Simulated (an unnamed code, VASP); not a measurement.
## One calculation of H2W12N, two programs

File INCAR:

```
SYSTEM = H2W12N
PREC = Accurate
ENCUT = 520
EDIFF = 1E-6
ISMEAR = 0
SIGMA = 0.1
LREAL = Auto
LASPH = .TRUE.
NELM = 80
ALGO = Fast
ISIF = 2
LWAVE = .FALSE.
LCHARG = .FALSE.
LDIPOL = .TRUE.
IDIPOL = 3
DIPOL = 0.5 0.5 0.479
GGA = PE
IVDW = 12
NBANDS = 100
```

Contents of KPOINTS:

```
regular mesh
0
G
  4 4 1
  0 0 0
```

File POSCAR:

```
H2W12N
1.0
    5.4721979647      0.0000000000      0.0000000000
   -1.8240659882      5.1592377184      0.0000000000
    0.0000000000      0.0000000000     23.0818822519
W N H
12 1 2
Direct
    0.2500000000      0.2500000000      0.3465921848
    0.2500000000      0.7500000000      0.3465921848
    0.7500000000      0.2500000000      0.3465921848
    0.7500000000      0.7500000000      0.3465921848
    0.4976380937      0.5030883693      0.4409932373
    0.5023596171     -0.0031155407      0.4409888676
   -0.0021797452      0.5017724875      0.4412008303
    0.0022413405     -0.0017569138      0.4411951087
    0.7506320194      0.7503236886      0.5402041056
    0.7478682594      0.2407279434      0.5334010547
    0.2493119396      0.7496997941      0.5401945542
    0.2522145880      0.2593622594      0.5333854919
    0.9999600699      0.7499507591      0.6132433781
    1.0393471909      0.9104499626      0.6388778729
    0.9605501978      0.5894357231      0.6388673256
```

Input for the unnamed code:

```yaml
crystal:
  lattice:
    - [5.4721979647, 0.0, 0.0]
    - [-1.8240659882, 5.1592377184, 0.0]
    - [0.0, 0.0, 23.0818822519]
  atoms:
    - { symbol: W, position: [0.25, 0.25, 0.3465921848] }
    - { symbol: W, position: [0.25, 0.75, 0.3465921848] }
    - { symbol: W, position: [0.75, 0.25, 0.3465921848] }
    - { symbol: W, position: [0.75, 0.75, 0.3465921848] }
    - { symbol: W, position: [0.4976380937, 0.5030883693, 0.4409932373] }
    - { symbol: W, position: [0.5023596171, -0.0031155407, 0.4409888676] }
    - { symbol: W, position: [-0.0021797452, 0.5017724875, 0.4412008303] }
    - { symbol: W, position: [0.0022413405, -0.0017569138, 0.4411951087] }
    - { symbol: W, position: [0.7506320194, 0.7503236886, 0.5402041056] }
    - { symbol: W, position: [0.7478682594, 0.2407279434, 0.5334010547] }
    - { symbol: W, position: [0.2493119396, 0.7496997941, 0.5401945542] }
    - { symbol: W, position: [0.252214588, 0.2593622594, 0.5333854919] }
    - { symbol: "N", position: [0.9999600699, 0.7499507591, 0.6132433781] }
    - { symbol: H, position: [1.0393471909, 0.9104499626, 0.6388778729] }
    - { symbol: H, position: [0.9605501978, 0.5894357231, 0.6388673256] }
basis:
  ecutwfc: 420
kpoints:
  mp_grid: { grid: [4, 4, 1] }
hamiltonian:
  xc: pbe
  dispersion: d3bj
scf:
  occupations: { method: gaussian, width: 0.1 }
output:
  forces: true
  eigenvalues: true
  write_density: true
  volumetric_format: npy
efield:
  axis: 3
  dipole_correction: true
  ramp_width: 0.04
```

Alike in both runs: task single point; functional PBE; dispersion D3(BJ); k mesh 4 × 4 × 1; occupations gaussian, width 0.1 eV; no spin polarisation.

|  | VASP | unnamed code |
| --- | --- | --- |
| version | VASP 6.6.1 | unnamed code |
| potentials or method | VASP PAW PBE potentials, release 64 (W_sv, N, H) | scalar-relativistic, plane waves, PAW |
| plane-wave cutoff (eV) | 520 | 420 |
| valence electrons in the cell | 175 | 175 |

|  | VASP | unnamed code | unnamed code less VASP |
| --- | --- | --- | --- |
| gap on the k mesh at the Fermi level (eV) | none | none | - |
| rms of the force components (eV/Å) | 0.067 | 0.064 | -0.0026 |

Atom by atom the forces differ by 0.018 eV/Å (rms over components). A gap of «none» marks a metal or a gap that the smearing closes.

Neither program's run includes spin-orbit coupling.

Run times:

- unnamed code: 6 s of wall time on 8 threads of an Intel Xeon Platinum 8375C (Ice Lake), started by `dft run input.yaml --threads 8 --pin off --max-ram 20480MiB --backend cpu --events-out ev --progress --plain --runs-dir out`.

Each time is that of a single run on a shared host, so it is rough. A run may also have computed things that aren't shown. The unnamed code was a development build.
